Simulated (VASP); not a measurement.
# TiSi in VASP: notebook

Runs on TiSi. Level: PBEsol. Tasks: single point.

All numbers are computed with VASP 6.6.1; they aren't measurements. Logs are shortened: lines on timing, memory, paths and dates and some standing lists are left out, and cuts for length are marked.

## Step 1: The cell of the first run

Symmetry: Cmmm, No. 65, orthorhombic system. Conventional cell: a = 3.632 Å, b = 4.235 Å, c = 3.804 Å, α = 90.00°, β = 90.00°, γ = 90.00°. Within 3.5 Å of Ti (site symmetry mmm) lie 8 Si at 2.63 to 2.85 Å and 4 Ti at 2.79 Å. Si (site symmetry mmm) has 8 Ti at 2.63 to 2.85 Å and 4 Si at 2.79 Å within 3.5 Å.

## Step 2: Single point, PBEsol

INCAR

```
ALGO = Normal
EDIFF = 1E-6
ENCUT = 520
GGA = PS
ISIF = 2
ISMEAR = -1
LASPH = True
LCHARG = False
LREAL = False
LWAVE = False
NBANDS = 15
NELM = 80
PREC = Accurate
SIGMA = 0.05
```

KPOINTS

```
k-points
0
Gamma
  10 10 7
```

POSCAR

```
TiSi
1.0
    1.8161780000     -2.1176240000      0.0000000000
    1.8161780000      2.1176240000      0.0000000000
    0.0000000000      0.0000000000      3.8039340000
Ti Si
1 1
Direct
    0.5000000000      0.5000000000      0.0000000000
    0.0000000000      0.0000000000      0.5000000000
```

Potentials or basis: VASP PAW PBE potentials, release 64 (Ti_sv, Si).

Run with:

```console
cat potpaw_PBE.64/Ti_sv/POTCAR potpaw_PBE.64/Si/POTCAR > POTCAR
mpirun -np 1 vasp_std > vasp.out
```

OUTCAR:

```text
EDIFF = 1E-6
   ENCUT = 520
   GGA = PS
   ISIF = 2
   ISMEAR = -1
   LASPH = True
   LREAL = False
   NELM = 80
   PREC = Accurate

 ion  position               nearest neighbor table
   1  0.500  0.500  0.000-   2 2.63   2 2.63   2 2.63   2 2.63   2 2.85   2 2.85   2 2.85   2 2.85

   2  0.000  0.000  0.500-   1 2.63   1 2.63   1 2.63   1 2.63   1 2.85   1 2.85   1 2.85   1 2.85

  LATTYP: Found a base centered orthorhombic cell.
 ALAT       =     3.6323560000
 B/A-ratio  =     1.1659782246
 C/A-ratio  =     1.0472360088

  Lattice vectors:

 A1 = (   1.8161780000,  -2.1176240000,   0.0000000000)
 A2 = (   1.8161780000,   2.1176240000,   0.0000000000)
 A3 = (   0.0000000000,   0.0000000000,   3.8039340000)

Analysis of symmetry for initial positions (statically):
=====================================================================
 Subroutine PRICEL returns:
 Original cell was already a primitive cell.

 Routine SETGRP: Setting up the symmetry group for a
 base centered orthorhombic supercell.

 Subroutine GETGRP returns: Found  8 space group operations
 (whereof  8 operations were pure point group operations)
 out of a pool of  8 trial point group operations.

The static configuration has the point symmetry D_2h.

Analysis of symmetry for dynamics (positions and initial velocities):
=====================================================================
 Subroutine PRICEL returns:
 Original cell was already a primitive cell.

 Routine SETGRP: Setting up the symmetry group for a
 base centered orthorhombic supercell.

 Subroutine GETGRP returns: Found  8 space group operations
 (whereof  8 operations were pure point group operations)
 out of a pool of  8 trial point group operations.

The dynamic configuration has the point symmetry D_2h.

 Subroutine INISYM returns: Found  8 space group operations
 (whereof  8 operations are pure point group operations),
 and found     1 'primitive' translations

----------------------------------------------------------------------------------------

                                     Primitive cell

  volume of cell :      29.2597

  direct lattice vectors                    reciprocal lattice vectors
     1.816178000 -2.117624000  0.000000000     0.275303412 -0.236113682  0.000000000
     1.816178000  2.117624000  0.000000000     0.275303412  0.236113682  0.000000000
     0.000000000  0.000000000  3.803934000     0.000000000  0.000000000  0.262885739

  length of vectors
     2.789773097  2.789773097  3.803934000     0.362686696  0.362686696  0.262885739

  position of ions in fractional coordinates (direct lattice)
     0.500000000  0.500000000  0.000000000
     0.000000000  0.000000000  0.500000000

  ion indices of the primitive-cell ions
   primitive index   ion index
                 1           1
                 2           2

----------------------------------------------------------------------------------------

 KPOINTS: k-points

Automatic generation of k-mesh.
 Grid dimensions read from file:
 generate k-points for:   10   10    7

 Generating k-lattice:

  Cartesian coordinates                     Fractional coordinates (reciprocal lattice)
     0.027530341 -0.023611368  0.000000000     0.100000000  0.000000000  0.000000000
     0.027530341  0.023611368  0.000000000     0.000000000  0.100000000  0.000000000
     0.000000000  0.000000000  0.037555106     0.000000000  0.000000000  0.142857143

  Length of vectors
     0.036268670  0.036268670  0.037555106

  Shift w.r.t. Gamma in fractional coordinates (k-lattice)
     0.000000000  0.000000000  0.000000000

 Subroutine IBZKPT returns following result:
 ===========================================

 Found    124 irreducible k-points:

 Following reciprocal coordinates:
            Coordinates               Weight
  0.000000  0.000000  0.000000      1.000000
  0.100000 -0.000000  0.000000      4.000000
  0.200000 -0.000000  0.000000      4.000000
  0.300000 -0.000000  0.000000      4.000000
  0.400000  0.000000  0.000000      4.000000
  0.500000  0.000000  0.000000      2.000000
[... 16 lines left out ...]
  0.300000  0.300000  0.000000      2.000000
  0.400000  0.300000  0.000000      4.000000
 [... further k-points ...]
   k-points           NKPTS =    124   k-points in BZ     NKDIM =    124   number of bands    NBANDS=     15
   number of dos      NEDOS =    301   number of ions     NIONS =      2
   total plane-waves  NPLWV =  16128
   dimension x,y,z NGX =    24 NGY =   24 NGZ =   28
   dimension x,y,z NGXF=    48 NGYF=   48 NGZF=   56
   ions per type =               1   1
   NGX,Y,Z   is equivalent  to a cutoff of  14.30, 14.30, 12.24 a.u.
   NGXF,Y,Z  is equivalent  to a cutoff of  28.60, 28.60, 24.47 a.u.
 SYSTEM =  unknown system
   PREC   = accura    normal or accurate (medium, high low for compatibility)
   ISTART =      0    job   : 0-new  1-cont  2-samecut
   ICHARG =      2    charge: 1-file 2-atom 10-const
   ISPIN  =      1    spin polarized calculation?
   LNONCOLLINEAR =      F non collinear calculations
   LSORBIT =      F    spin-orbit coupling
   LASPH  =      T    aspherical Exc in radial PAW
   ENCUT  =  520.0 eV  38.22 Ry    6.18 a.u.   5.19  5.19  7.07*2*pi/ulx,y,z
   NELM   =     80;   NELMIN=  2; NELMDL= -5     # of ELM steps
   EDIFF  = 0.1E-05   stopping-criterion for ELM
   LREAL  =      F    real-space projection
   EDIFFG = 0.1E-04   stopping-criterion for IOM
   NSW    =      0    number of steps for IOM
   IBRION =     -1    ionic relax: 0-MD 1-quasi-New 2-CG
   NFREE  =      0    steps in history (QN), initial steepest desc. (CG)
   ISIF   =      2    stress and relaxation
   ISYM   =      2    0-nonsym 1-usesym 2-fastsym
   POTIM  = 0.5000    time-step for ionic-motion
   TEBEG  =    0.0;   TEEND  =   0.0 temperature during run
   PSTRESS=    0.0 pullay stress
   NELECT =      16.0000    total number of electrons
   NUPDOWN=      -1.0000    fix difference up-down
   EMIN   =  10.00;   EMAX   =-10.00  energy-range for DOS
   EFERMI =   0.00;   METHOD = LEGACY
   ISMEAR =    -1;   SIGMA  =   0.05  broadening in eV -4-tet -1-fermi 0-gaus
   EFERMI_NEDOS =   21; number of points for ismear=-14 and -15
   IALGO  =     38    algorithm
   IMIX   =      4    mixing-type and parameters
     AMIX     =   0.40;   BMIX     =  1.00
     AMIX_MAG =   1.60;   BMIX_MAG =  1.00
  volume/ion in A,a.u.               =      14.63        98.73
  Fermi-wavevector in a.u.,A,eV,Ry     =   1.338725  2.529824 24.384157  1.792185
  Thomas-Fermi vector in A             =   2.467173
   LORBIT       =      0    0 simple, 1 ext, 2 COOP (PROOUT), +10 PAW based schemes
   GGA     = PS    functional components
   LHFCALC =     F    Hartree Fock is set to
   AEXX    =    0.0000 exact exchange contribution
   IVDW    =     0    specifies the selected vdW correction
   LEPSILON=     F    determine dielectric tensor
   LRPA    =     F    only Hartree local field effects (RPA)
 non-spin polarized calculation
  energy-cutoff  :      520.00
  volume of cell :       29.26
 maximum number of plane-waves:       814
 NGX is ok and might be reduce to    24
   NGX = 11   NGY = 11   NGZ = 15

 number of electron      16.0000004 magnetization

 Free energy of the ion-electron system (eV)
  ---------------------------------------------------
  ext. energy  EPLUGINS =         0.00000000
  ---------------------------------------------------
  free energy    TOTEN  =       -15.32163728 eV

  energy without entropy =      -15.31280391  energy(sigma->0) =      -15.31722059

 E-fermi :   9.9781     XC(G=0): -11.8355

 val. band max:        9.9752858820   @ k =  -0.4000   0.2000   0.0000
 cond. band min:       9.9903434423   @ k =   0.4000   0.2000   0.2857
 fundamental gap:      0.0150575602
 Fermi energy:         9.9780783036

 k-point     1 :       0.0000    0.0000    0.0000
  band No.  band energies     occupation
      1     -46.4590      2.00000
      2     -22.9689      2.00000
      3     -22.5540      2.00000
      4     -22.4421      2.00000
      5      -1.6798      2.00000
      6       7.6025      2.00000
      7       8.3713      2.00000
      8       8.8946      2.00000
      9      11.6741      0.00000
     10      12.3378      0.00000
     11      12.9049      0.00000
     12      15.2064      0.00000
     13      15.9898      0.00000
     14      16.3650      0.00000
     15      18.4970      0.00000

 k-point     2 :       0.1000   -0.0000    0.0000
  band No.  band energies     occupation
      1     -46.4523      2.00000
      2     -22.9620      2.00000
      3     -22.5849      2.00000
      4     -22.4626      2.00000
      5      -1.4790      2.00000
      6       7.7586      2.00000
      7       8.2310      2.00000
      8       8.8829      2.00000
      9      11.8548      0.00000
     10      12.3809      0.00000
     11      12.6740      0.00000
     12      14.0913      0.00000
     13      15.9139      0.00000
     14      16.4118      0.00000
     15      19.4923      0.00000

 k-point     3 :       0.2000   -0.0000    0.0000
  band No.  band energies     occupation
      1     -46.4346      2.00000
      2     -22.9440      2.00000
      3     -22.7059      2.00000
      4     -22.4747      2.00000
      5      -0.8869      2.00000
      6       7.9001      2.00000
      7       8.0178      2.00000
      8       8.6036      2.00000
      9      12.1419      0.00000
     10      12.2557      0.00000
     11      12.6020      0.00000
     12      12.7068      0.00000
     13      16.2078      0.00000
     14      16.5500      0.00000
     15      20.3135      0.00000
[... 343 lines left out ...]
 k-point    23 :       0.3000    0.3000    0.0000
  band No.  band energies     occupation
      1     -46.3675      2.00000
      2     -22.8771      2.00000
      3     -22.8490      2.00000
      4     -22.8110      2.00000
      5       2.0956      2.00000
      6       7.0853      2.00000
      7       7.3399      2.00000
      8       8.0238      2.00000
      9      10.1574      0.05391
     10      11.4725      0.00000
     11      12.7359      0.00000
     12      13.2936      0.00000
     13      16.1847      0.00000
     14      17.4711      0.00000
     15      18.8480      0.00000

 k-point    24 :       0.4000    0.3000    0.0000
  band No.  band energies     occupation
      1     -46.3511      2.00000
      2     -22.9558      2.00000
      3     -22.8614      2.00000
      4     -22.8084      2.00000
      5       3.1812      2.00000
      6       5.7400      2.00000
      7       7.7762      2.00000
      8       8.2682      2.00000
      9       9.9378      1.38272
     10      10.9169      0.00000
     11      13.0126      0.00000
     12      13.9770      0.00000
     13      15.6824      0.00000
     14      18.0637      0.00000
     15      18.9886      0.00000

 [... further k-points ...]
[... 5 lines left out ...]
  --------------------------------------------------------------------------------------
  -------------------------------------------------------------------------------------
  Total       -0.8535812     -0.7999151     -0.6793861      0.0000000      0.0000000      0.0000000
  in kB      -46.7396197    -43.8010235    -37.2012041      0.0000000      0.0000000      0.0000000
  external PRESSURE =     -42.5806158 kB  Pullay stress =       0.0000000 kB

 VOLUME and BASIS-vectors are now :
 -----------------------------------------------------------------------------
  energy-cutoff  :      520.00
  volume of cell :       29.26
      direct lattice vectors                 reciprocal lattice vectors
     1.816178000 -2.117624000  0.000000000     0.275303412 -0.236113682  0.000000000
     1.816178000  2.117624000  0.000000000     0.275303412  0.236113682  0.000000000
     0.000000000  0.000000000  3.803934000     0.000000000  0.000000000  0.262885739

 POSITION                                       TOTAL-FORCE (eV/Angst)
 -----------------------------------------------------------------------------------
      1.81618      0.00000      0.00000        -0.000000      0.000000      0.000000
      0.00000      0.00000      1.90197         0.000000     -0.000000      0.000000
 -----------------------------------------------------------------------------------
    total drift:                               -0.000000     -0.000000     -0.000000

  FREE ENERGIE OF THE ION-ELECTRON SYSTEM (eV)
  ---------------------------------------------------
  free  energy   TOTEN  =       -15.3216372819 eV

  energy  without entropy=      -15.3128039055  energy(sigma->0) =      -15.31722059
```

Wall time 19 s (1 thread of Intel Xeon Platinum 8559C (Emerald Rapids), shared host); peak memory 0.18 GiB.

What came out:

- Free energy: -15.3216 eV
- Pressure: -4.3 GPa
- Band gap on the k mesh: zero (band 8 reaches 10.53 eV, above the bottom of band 9 at 9.15 eV)

Levels at points of the mesh, in eV from the Fermi level:
| k point | band 5 | band 6 | band 7 | band 8 | band 9 | band 10 | band 11 | band 12 |
| --- | --- | --- | --- | --- | --- | --- | --- | --- |
| (0.00, 0.00, 0.00) | -11.66 | -2.38 | -1.61 | -1.08 | 1.70 | 2.36 | 2.93 | 5.23 |
| (0.50, 0.00, 0.00) | -7.56 | -6.28 | -2.81 | -0.80 | 1.68 | 2.36 | 4.29 | 4.82 |
| (0.50, 0.50, 0.00) | -5.75 | -3.69 | -1.46 | -1.25 | -0.82 | -0.28 | 2.89 | 3.21 |

Caveat: the PAW data sets were made with another functional, which shifts forces and pressure a little.

[end of part 1 of 2]
